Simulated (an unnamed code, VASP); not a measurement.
Two plane-wave programs on ZnAu

File INCAR:

```
PREC     = Accurate       # precision mode
ENCUT    = 600            # plane-wave cutoff, eV
EDIFF    = 1E-6           # SCF threshold, eV
ISMEAR   = 0              # smearing method
SIGMA    = 0.1            # smearing width, eV
LREAL    = F              # projectors in reciprocal space
LASPH    = T              # aspherical terms in the spheres
NELM     = 60             # most SCF steps
ALGO     = Fast           # electronic algorithm
ISIF     = 3              # what is computed and relaxed
LWAVE    = F              # write WAVECAR
LCHARG   = F              # write CHGCAR
GGA      = PE             # functional
IBRION   = 2              # ionic algorithm
NSW      = 100            # ionic steps
EDIFFG   = -0.01          # ionic threshold
```

KPOINTS

```
Automatic mesh
0
Gamma
  24 24 12
```

POSCAR

```
ZnAu
1.0
    2.9509753557      0.0000000000      0.0000000000
   -1.4754876778      2.5556196240      0.0000000000
    0.0000000000      0.0000000000      4.3918998629
Zn Au
1 1
Direct
    0.6666666667      0.3333333333      0.0000000000
    0.0000000000      0.0000000000      0.5000000000
```

Input for the unnamed code:

```yaml
crystal:
  lattice:
    - [2.9509753557, 0.0, 0.0]
    - [-1.4754876778, 2.555619624, 0.0]
    - [0.0, 0.0, 4.3918998629]
  atoms:
    - { symbol: Zn, position: [0.6666666667, 0.3333333333, 0.0] }
    - { symbol: Au, position: [0.0, 0.0, 0.5] }
basis:
  ecutwfc: 420
kpoints:
  mp_grid: { grid: [24, 24, 12] }
hamiltonian:
  xc: pbe
scf:
  occupations: { method: gaussian, width: 0.1 }
output:
  forces: true
  stress: true
  eigenvalues: true
relax:
  adjacent_minimum: "off"
  f_tol: 0.01
  max_steps: 80
  cell: { stress_tol: 0.05 }
```

Alike in both runs: task relaxation of cell and atoms; functional PBE; k mesh 24 × 24 × 12; occupations gaussian, width 0.1 eV; no spin polarisation.

|  | VASP | unnamed code |
| --- | --- | --- |
| version | VASP 6.6.1 | unnamed code |
| potentials or method | VASP PAW PBE potentials, release 64 (Zn, Au) | scalar-relativistic, plane waves, PAW |
| plane-wave cutoff (eV) | 600 | 420 |
| valence electrons in the cell | 23 | 31 |

|  | VASP | unnamed code | unnamed code less VASP |
| --- | --- | --- | --- |
| gap on the k mesh at the Fermi level, each at its own relaxed structure (eV) | none | none | - |
| relaxed volume (Å³/atom) | 16.66 | 16.65 | -0.013 |
| relaxed length of the cell vector where the two differ most in proportion (Å) | 4.208 | 4.196 | -0.0120 |

A gap of «none» marks a metal or a gap that the smearing closes. VASP's potentials hold 23 valence electrons a cell and the unnamed code's 31, so a difference there can come from the potentials and not from the codes.

Spin-orbit coupling is off throughout.

Time and hardware:

|  | unnamed code | VASP |
| --- | --- | --- |
| wall time | 159 s | not given |
| run on | 1 thread | 1 core |
| processor | Arm Neoverse V2 | Intel Xeon 6975P-C (Granite Rapids) |
| launch command | `dft run input.yaml --threads 1 --pin off --max-ram 2560MiB --backend cpu --events-out ev --progress --plain --runs-dir out` | `mpirun -np 1 vasp_std > vasp.out` |

Each run was timed once on a shared host, so it is rough. The unnamed code's time covers its whole relaxation, of 6 steps. The unnamed code was a development build.
